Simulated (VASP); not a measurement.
Mn, 1 atom in the cell. Symmetry: Pm-3m, No. 221, cubic system. The conventional cell has a = 2.191 Å, b = 2.191 Å, c = 2.191 Å, α = 90.00°, β = 90.00°, γ = 90.00°. Within 2.9 Å of Mn (site symmetry m-3m) lie 6 Mn at 2.19 Å. This isn't the form of Mn at room conditions, which is a 58-atom cubic cell.

```yaml
Program: VASP 6.6.1
Task: single point
Functional: LDA
Potentials_or_basis: VASP PAW LDA potentials, release 64 (Mn_pv)
Cutoff: 500 eV
k_mesh: 19 × 19 × 19
Occupations: fermi-dirac, width 0.1 eV
Spin: non-collinear spin, typed start, spin-orbit coupling
Starting_moments: "[[0.0, 0.0, 3.0]] μB"
Hubbard_terms: Mn d U = 8.0 eV
Dipole_correction: no
Further_INCAR_settings: ALGO = Normal; EDIFF = 1e-06; NBANDS = 24
```

Potentials or basis: VASP PAW LDA potentials, release 64 (Mn_pv).

The run is started by

```bash
$ cat potpaw_LDA.64/Mn_pv/POTCAR > POTCAR
$ mpirun -np 1 vasp_ncl > vasp.out
```

Hardware: 1 thread of Oxide Virtual Turin-like Processor (shared host).

Problem. How long does it take, and how much memory?

Solution. Wall time 11 min on 1 thread of Oxide Virtual Turin-like Processor, with other jobs on the host, peak memory 0.34 GiB. Counts: scf iterations 21, k points 910.
